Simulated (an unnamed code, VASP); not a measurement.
## MgO2: VASP beside the unnamed code

```
Mg O
1.0
     1.64488    0.94967    3.58133
    -1.64488    0.94967    3.58133
     0.00000   -1.89934    3.58133
Mg O
1 2
Direct
  0.00000 0.00000 0.00000
  0.42879 0.42879 0.42879
  0.57121 0.57121 0.57121
```

Change from the starting cell: strain +0.025 along x and y, +0.025 along z, atoms carried along.

Alike in both runs: task single point; functional r2SCAN; k mesh 12 × 12 × 12; occupations gaussian, width 0.05 eV; no spin polarisation.

|  | VASP | unnamed code |
| --- | --- | --- |
| version | VASP 6.6.1 | unnamed code |
| potentials or method | VASP PAW PBE potentials, release 64 (Mg_sv, O) | scalar-relativistic, plane waves, PAW |
| plane-wave cutoff (eV) | 920 | 500 |
| valence electrons in the cell | 22 | 22 |

|  | VASP | unnamed code | unnamed code less VASP |
| --- | --- | --- | --- |
| gap on the k mesh at the Fermi level (eV) | 2.50 | 2.51 | +0.013 |
| least direct gap on the mesh (eV) | 2.50 | 2.51 | +0.013 |
| pressure (GPa) | -12.6 | -13.2 | -0.58 |
| traceless stress, the component that is largest in VASP (GPa) | -3.70 | -4.48 | -0.777 |
| rms of the force components (eV/Å) | 0.176 | 0.245 | +0.0683 |

VASP's potentials were made for PBE, not for r2SCAN. Atom by atom the forces differ by 0.068 eV/Å (rms over components). The functional is the same, so the differences come from potentials, cutoffs and numerics.

Cost of the runs:

|  | VASP | unnamed code |
| --- | --- | --- |
| wall time | not given | 19 s |
| run on | 1 core | 1 thread |
| processor | Intel Xeon 6975P-C (Granite Rapids) | AMD EPYC (Zen 3) |
| launch command | `mpirun -np 1 vasp_std > vasp.out` | `dft run input.yaml --threads 1 --pin off --max-ram 2560MiB --backend cpu --events-out ev --progress --plain --runs-dir out` |

Each time is that of a single run on a shared host, so it is rough. A run may also have computed things that aren't shown. The unnamed code was a development build.
